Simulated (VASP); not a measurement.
# Ru (P6_3/mmc) in VASP: further runs

The runs below take Ru through single point, with LDA.

All numbers are computed with VASP 6.6.1; they aren't measurements. Logs are shortened: lines on timing, memory, paths and dates and some standing lists are left out, and cuts for length are marked.

## 1. The cell of the first run

It takes space group P6_3/mmc (No. 194, hexagonal). Conventional cell: a = 2.781 Å, b = 2.781 Å, c = 4.377 Å, α = 90.00°, β = 90.00°, γ = 120.00°. Ru (site symmetry -6m2) has 12 Ru at 2.71 to 2.78 Å within 3.6 Å.

## 2. Single point, LDA, collinear spin, ferromagnetic start (14.66 Å³/atom)

Input file INCAR:

```
SYSTEM = Ru
PREC = Accurate ; ENCUT = 520
EDIFF = 1E-7 ; ISMEAR = -1
SIGMA = 0.05 ; LREAL = .FALSE.
LASPH = .TRUE. ; NELM = 150
ALGO = Normal ; ISIF = 2
LWAVE = .FALSE. ; LCHARG = .TRUE.
ISPIN = 2 ; MAGMOM = 1 1
LORBIT = 11 ; LMAXMIX = 4
LELF = .TRUE. ; LVHAR = .TRUE.
NBANDS = 25
```

Input file KPOINTS:

```
Automatic mesh
0
G
  22 22 12
  0 0 0
```

Input file POSCAR:

```
Ru
1.0
    2.7809314926      0.0000000000      0.0000000000
   -1.3904657463      2.4083573188      0.0000000000
    0.0000000000      0.0000000000      4.3774778762
Ru
2
Direct
    0.3333333333      0.6666666667      0.2500000000
    0.6666666667      0.3333333333      0.7500000000
```

Potentials or basis: VASP PAW LDA potentials, release 64 (Ru_pv).

On the command line:

```bash
cat potpaw_LDA.64/Ru_pv/POTCAR > POTCAR
mpirun -np 1 vasp_std > vasp.out
```

OUTCAR:

```text
SYSTEM = Ru
   PREC = Accurate
   ENCUT = 520
   EDIFF = 1E-7
   ISMEAR = -1
   LREAL = .FALSE.
   LASPH = .TRUE.
   NELM = 150
   ISIF = 2
   ISPIN = 2
   LORBIT = 11

 ion  position               nearest neighbor table
   1  0.333  0.667  0.250-   2 2.71   2 2.71   2 2.71   2 2.71   2 2.71   2 2.71
   2  0.667  0.333  0.750-   1 2.71   1 2.71   1 2.71   1 2.71   1 2.71   1 2.71

  LATTYP: Found a hexagonal cell.
 ALAT       =     2.7809314926
 C/A-ratio  =     1.5741048954

  Lattice vectors:

 A1 = (   2.7809314926,   0.0000000000,   0.0000000000)
 A2 = (  -1.3904657463,   2.4083573188,   0.0000000000)
 A3 = (   0.0000000000,   0.0000000000,   4.3774778762)

Analysis of symmetry for initial positions (statically):
=====================================================================
 Subroutine PRICEL returns:
 Original cell was already a primitive cell.

 Routine SETGRP: Setting up the symmetry group for a
 hexagonal supercell.

 Subroutine GETGRP returns: Found 24 space group operations
 (whereof 12 operations were pure point group operations)
 out of a pool of 24 trial point group operations.

The static configuration has the point symmetry D_3d.
 The point group associated with its full space group is D_6h.

Analysis of symmetry for dynamics (positions and initial velocities):
=====================================================================
 Subroutine PRICEL returns:
 Original cell was already a primitive cell.

 Routine SETGRP: Setting up the symmetry group for a
 hexagonal supercell.

 Subroutine GETGRP returns: Found 24 space group operations
 (whereof 12 operations were pure point group operations)
 out of a pool of 24 trial point group operations.

The dynamic configuration has the point symmetry D_3d.
 The point group associated with its full space group is D_6h.

Analysis of structural, dynamic, and magnetic symmetry:
=====================================================================
 Subroutine PRICEL returns:
 Original cell was already a primitive cell.

 Routine SETGRP: Setting up the symmetry group for a
 hexagonal supercell.

 Subroutine GETGRP returns: Found 24 space group operations
 (whereof 12 operations were pure point group operations)
 out of a pool of 24 trial point group operations.

The overall configuration has the point symmetry D_3d.
 The point group associated with its full space group is D_6h.

 Subroutine INISYM returns: Found 24 space group operations
 (whereof 12 operations are pure point group operations),
 and found     1 'primitive' translations

----------------------------------------------------------------------------------------

                                     Primitive cell

  volume of cell :      29.3181

  direct lattice vectors                    reciprocal lattice vectors
     2.780931493  0.000000000  0.000000000     0.359591742  0.207610389  0.000000000
    -1.390465746  2.408357319  0.000000000     0.000000000  0.415220778  0.000000000
     0.000000000  0.000000000  4.377477876     0.000000000  0.000000000  0.228442045

  length of vectors
     2.780931493  2.780931493  4.377477876     0.415220778  0.415220778  0.228442045

  position of ions in fractional coordinates (direct lattice)
     0.333333333  0.666666667  0.250000000
     0.666666667  0.333333333  0.750000000

  ion indices of the primitive-cell ions
   primitive index   ion index
                 1           1
                 2           2

----------------------------------------------------------------------------------------

 KPOINTS: Automatic mesh

Automatic generation of k-mesh.
 Grid dimensions read from file:
 generate k-points for:   22   22   12

 Generating k-lattice:

  Cartesian coordinates                     Fractional coordinates (reciprocal lattice)
     0.016345079  0.009436836  0.000000000     0.045454545  0.000000000  0.000000000
     0.000000000  0.018873672  0.000000000     0.000000000  0.045454545  0.000000000
     0.000000000  0.000000000  0.019036837     0.000000000  0.000000000  0.083333333

  Length of vectors
     0.018873672  0.018873672  0.019036837

  Shift w.r.t. Gamma in fractional coordinates (k-lattice)
     0.000000000  0.000000000  0.000000000

 Subroutine IBZKPT returns following result:
 ===========================================

 Found    364 irreducible k-points:

 Following reciprocal coordinates:
            Coordinates               Weight
  0.000000  0.000000  0.000000      1.000000
  0.045455  0.000000  0.000000      6.000000
  0.090909  0.000000  0.000000      6.000000
  0.136364  0.000000  0.000000      6.000000
  0.181818  0.000000  0.000000      6.000000
  0.227273  0.000000  0.000000      6.000000
[... 16 lines left out ...]
  0.090909  0.090909  0.000000      6.000000
  0.136364  0.090909  0.000000     12.000000
 [... further k-points ...]
   k-points           NKPTS =    364   k-points in BZ     NKDIM =    364   number of bands    NBANDS=     25
   number of dos      NEDOS =    301   number of ions     NIONS =      2
   total plane-waves  NPLWV =  20736
   dimension x,y,z NGX =    24 NGY =   24 NGZ =   36
   dimension x,y,z NGXF=    48 NGYF=   48 NGZF=   72
   ions per type =               2
   NGX,Y,Z   is equivalent  to a cutoff of  14.35, 14.35, 13.67 a.u.
   NGXF,Y,Z  is equivalent  to a cutoff of  28.69, 28.69, 27.34 a.u.
 SYSTEM =  Ru
   PREC   = accura    normal or accurate (medium, high low for compatibility)
   ISTART =      0    job   : 0-new  1-cont  2-samecut
   ICHARG =      2    charge: 1-file 2-atom 10-const
   ISPIN  =      2    spin polarized calculation?
   LNONCOLLINEAR =      F non collinear calculations
   LSORBIT =      F    spin-orbit coupling
   LASPH  =      T    aspherical Exc in radial PAW
   ENCUT  =  520.0 eV  38.22 Ry    6.18 a.u.   5.17  5.17  8.14*2*pi/ulx,y,z
   NELM   =    150;   NELMIN=  2; NELMDL= -5     # of ELM steps
   EDIFF  = 0.1E-06   stopping-criterion for ELM
   LREAL  =      F    real-space projection
   EDIFFG = 0.1E-05   stopping-criterion for IOM
   NSW    =      0    number of steps for IOM
   IBRION =     -1    ionic relax: 0-MD 1-quasi-New 2-CG
   NFREE  =      0    steps in history (QN), initial steepest desc. (CG)
   ISIF   =      2    stress and relaxation
   ISYM   =      2    0-nonsym 1-usesym 2-fastsym
   POTIM  = 0.5000    time-step for ionic-motion
   TEBEG  =    0.0;   TEEND  =   0.0 temperature during run
   PSTRESS=    0.0 pullay stress
   NELECT =      28.0000    total number of electrons
   NUPDOWN=      -1.0000    fix difference up-down
   EMIN   =  10.00;   EMAX   =-10.00  energy-range for DOS
   EFERMI =   0.00;   METHOD = LEGACY
   ISMEAR =    -1;   SIGMA  =   0.05  broadening in eV -4-tet -1-fermi 0-gaus
   EFERMI_NEDOS =   21; number of points for ismear=-14 and -15
   IALGO  =     38    algorithm
   IMIX   =      4    mixing-type and parameters
     AMIX     =   0.40;   BMIX     =  1.00
     AMIX_MAG =   1.60;   BMIX_MAG =  1.00
  volume/ion in A,a.u.               =      14.66        98.92
  Fermi-wavevector in a.u.,A,eV,Ry     =   1.612188  3.046594 35.363601  2.599151
  Thomas-Fermi vector in A             =   2.707458
   LORBIT       =     11    0 simple, 1 ext, 2 COOP (PROOUT), +10 PAW based schemes
   GGA     = CA    functional components
   LHFCALC =     F    Hartree Fock is set to
   AEXX    =    0.0000 exact exchange contribution
   IVDW    =     0    specifies the selected vdW correction
   LEPSILON=     F    determine dielectric tensor
   LRPA    =     F    only Hartree local field effects (RPA)
 spin polarized calculation
  energy-cutoff  :      520.00
  volume of cell :       29.32
 maximum number of plane-waves:       808
 NGX is ok and might be reduce to    24

 number of electron      28.0000003 magnetization       0.0002815

 number of electron      28.0000003 magnetization      -0.0000255

 Free energy of the ion-electron system (eV)
  ---------------------------------------------------
  ext. energy  EPLUGINS =         0.00000000
  ---------------------------------------------------
  free energy    TOTEN  =       -21.07005435 eV

  energy without entropy =      -21.05691616  energy(sigma->0) =      -21.06348525

 E-fermi :  11.3286     XC(G=0): -13.9167

 val. band max:       11.3092100137   @ k =   0.3182   0.0000   0.0000
 cond. band min:      11.3303297787   @ k =   0.3182   0.0000   0.0833
 fundamental gap:      0.0211197650
 Fermi energy:        11.3286159361

 spin component 1

 k-point     1 :       0.0000    0.0000    0.0000
  band No.  band energies     occupation
      1     -31.8729      1.00000
      2     -31.1343      1.00000
      3     -31.1343      1.00000
      4     -30.9944      1.00000
      5     -30.9944      1.00000
      6     -30.9613      1.00000
[... 17 lines left out ...]
     24      29.2416      0.00000
     25      32.9775      0.00000

 k-point     2 :       0.0455    0.0000    0.0000
  band No.  band energies     occupation
      1     -31.8673      1.00000
      2     -31.1459      1.00000
      3     -31.1383      1.00000
      4     -31.0066      1.00000
      5     -30.9960      1.00000
      6     -30.9639      1.00000
[... 17 lines left out ...]
     24      29.3300      0.00000
     25      32.5034      0.00000

 k-point     3 :       0.0909    0.0000    0.0000
  band No.  band energies     occupation
      1     -31.8508      1.00000
      2     -31.1796      1.00000
      3     -31.1498      1.00000
      4     -31.0418      1.00000
      5     -31.0007      1.00000
      6     -30.9720      1.00000
[... 552 lines left out ...]
 k-point    23 :       0.0909    0.0909    0.0000
  band No.  band energies     occupation
      1     -31.8083      1.00000
      2     -31.2532      1.00000
      3     -31.1993      1.00000
      4     -31.1089      1.00000
      5     -31.0199      1.00000
      6     -30.9934      1.00000
[... 17 lines left out ...]
     24      29.5812      0.00000
     25      30.1620      0.00000

 k-point    24 :       0.1364    0.0909    0.0000
  band No.  band energies     occupation
      1     -31.7729      1.00000
      2     -31.3115      1.00000
      3     -31.2484      1.00000
      4     -31.1495      1.00000
      5     -31.0354      1.00000
      6     -31.0122      1.00000
[... 17 lines left out ...]
     24      29.2349      0.00000
     25      29.9404      0.00000

 [... further k-points ...]

 spin component 2

 k-point     1 :       0.0000    0.0000    0.0000
  band No.  band energies     occupation
      1     -31.8729      1.00000
      2     -31.1343      1.00000
      3     -31.1343      1.00000
      4     -30.9944      1.00000
      5     -30.9944      1.00000
      6     -30.9613      1.00000
[... 17 lines left out ...]
     24      29.2416      0.00000
     25      32.9775      0.00000

 k-point     2 :       0.0455    0.0000    0.0000
  band No.  band energies     occupation
      1     -31.8673      1.00000
      2     -31.1459      1.00000
      3     -31.1383      1.00000
      4     -31.0066      1.00000
      5     -30.9960      1.00000
      6     -30.9639      1.00000
[... 17 lines left out ...]
     24      29.3300      0.00000
     25      32.5257      0.00000

 k-point     3 :       0.0909    0.0000    0.0000
  band No.  band energies     occupation
      1     -31.8508      1.00000
      2     -31.1796      1.00000
      3     -31.1498      1.00000
      4     -31.0418      1.00000
      5     -31.0008      1.00000
      6     -30.9720      1.00000
[... 552 lines left out ...]
 k-point    23 :       0.0909    0.0909    0.0000
  band No.  band energies     occupation
      1     -31.8083      1.00000
      2     -31.2532      1.00000
      3     -31.1993      1.00000
      4     -31.1089      1.00000
      5     -31.0199      1.00000
      6     -30.9934      1.00000
[... 17 lines left out ...]
     24      29.5812      0.00000
     25      30.1620      0.00000

 k-point    24 :       0.1364    0.0909    0.0000
  band No.  band energies     occupation
      1     -31.7729      1.00000
      2     -31.3115      1.00000
      3     -31.2485      1.00000
      4     -31.1495      1.00000
      5     -31.0354      1.00000
      6     -31.0122      1.00000
[... 17 lines left out ...]
     24      29.2349      0.00000
     25      29.9404      0.00000

 [... further k-points ...]

------------------------ aborting loop because EDIFF is reached ----------------------------------------

  FORCE on cell =-STRESS in cart. coord.  units (eV):
  Direction    XX          YY          ZZ          XY          YZ          ZX
  --------------------------------------------------------------------------------------
  -------------------------------------------------------------------------------------
  Total       -5.6177225     -5.6177225     -5.8202688      0.0000000      0.0000000      0.0000000
  in kB     -306.9981052   -306.9981052   -318.0668816      0.0000000      0.0000000      0.0000000
  external PRESSURE =    -310.6876974 kB  Pullay stress =       0.0000000 kB

 VOLUME and BASIS-vectors are now :
 -----------------------------------------------------------------------------
  energy-cutoff  :      520.00
  volume of cell :       29.32
      direct lattice vectors                 reciprocal lattice vectors
     2.780931493  0.000000000  0.000000000     0.359591742  0.207610389  0.000000000
    -1.390465746  2.408357319  0.000000000     0.000000000  0.415220778  0.000000000
     0.000000000  0.000000000  4.377477876     0.000000000  0.000000000  0.228442045

 POSITION                                       TOTAL-FORCE (eV/Angst)
 -----------------------------------------------------------------------------------
     -0.00000      1.60557      1.09437         0.000000      0.000000      0.000000
      1.39047      0.80279      3.28311        -0.000000      0.000000      0.000000
 -----------------------------------------------------------------------------------
    total drift:                               -0.000000      0.000000     -0.000000

  FREE ENERGIE OF THE ION-ELECTRON SYSTEM (eV)
  ---------------------------------------------------
  free  energy   TOTEN  =       -21.0700543458 eV

  energy  without entropy=      -21.0569161563  energy(sigma->0) =      -21.06348525

 total charge

# of ion       s       p       d       tot
------------------------------------------
    1        0.378   6.269   5.874  12.522
    2        0.378   6.269   5.874  12.522
--------------------------------------------------
tot          0.757  12.538  11.748  25.043

 magnetization (x)

# of ion       s       p       d       tot
------------------------------------------
    1       -0.000  -0.000   0.000   0.000
    2       -0.000  -0.000   0.000   0.000
--------------------------------------------------
tot         -0.000  -0.000   0.000   0.000
```

Run time: 6.5 min. Hardware: 1 thread of Intel Xeon 8259CL, shared host; peak memory 0.43 GiB.

Results:

* Free energy: -21.0701 eV
* Pressure: -31.1 GPa
* Band gap on the k mesh: zero (filled and empty bands overlap)
* Net moment: 0.00 μB per cell
* Valence electrons inside the program's atomic spheres: Ru 12.52

Caveat: the cell stands under tension.

## 3. Single point, LDA

This run uses another cell than the first one, of 13.09 Å³/atom.

Input file INCAR:

```
PREC = Accurate ; ENCUT = 560
EDIFF = 1E-6 ; ISMEAR = -1
SIGMA = 0.1 ; LREAL = False
LASPH = True ; NELM = 120
ALGO = Normal ; ISIF = 2
LWAVE = False ; LCHARG = False
GGA = CA ; NBANDS = 23
GGA_COMPAT = False
```

Input file KPOINTS:

```
Automatic mesh
0
Gamma
  19 19 11
```

Input file POSCAR:

```
Ru
1.0
    2.6775346364      0.0000000000      0.0000000000
   -1.3387673182      2.3188130146      0.0000000000
    0.0000000000      0.0000000000      4.2181251212
Ru
2
Direct
    0.3333333333      0.6666666667      0.2500000000
    0.6666666667      0.3333333333      0.7500000000
```

Potentials or basis: VASP PAW LDA potentials, release 64 (Ru_sv).

On the command line:

```bash
cat potpaw_LDA.64/Ru_sv/POTCAR > POTCAR
mpirun -np 1 vasp_std > vasp.out
```

Wall time 1.8 min (1 thread of AMD EPYC 7R13 (Zen 3), shared host); peak memory 0.2 GiB.

It converged, with:

* Free energy: -21.4266 eV
* Pressure: 0.5 GPa
* Band gap on the k mesh: zero (bands 16 and 17 overlap by 3.45 eV)

Stress tensor (GPa, compression positive):
```
0.24 0.00 0.00
0.00 0.24 0.00
0.00 0.00 1.08
```

Levels at points of the mesh, in eV from the Fermi level:
| k point | band 13 | band 14 | band 15 | band 16 | band 17 | band 18 | band 19 | band 20 |
| --- | --- | --- | --- | --- | --- | --- | --- | --- |
| (0.00, 0.00, 0.00) | -2.54 | -2.04 | -2.04 | -1.52 | -1.52 | 1.25 | 1.25 | 1.38 |

The gap in the log of VASP goes by the Fermi energy; the results here count the filled bands.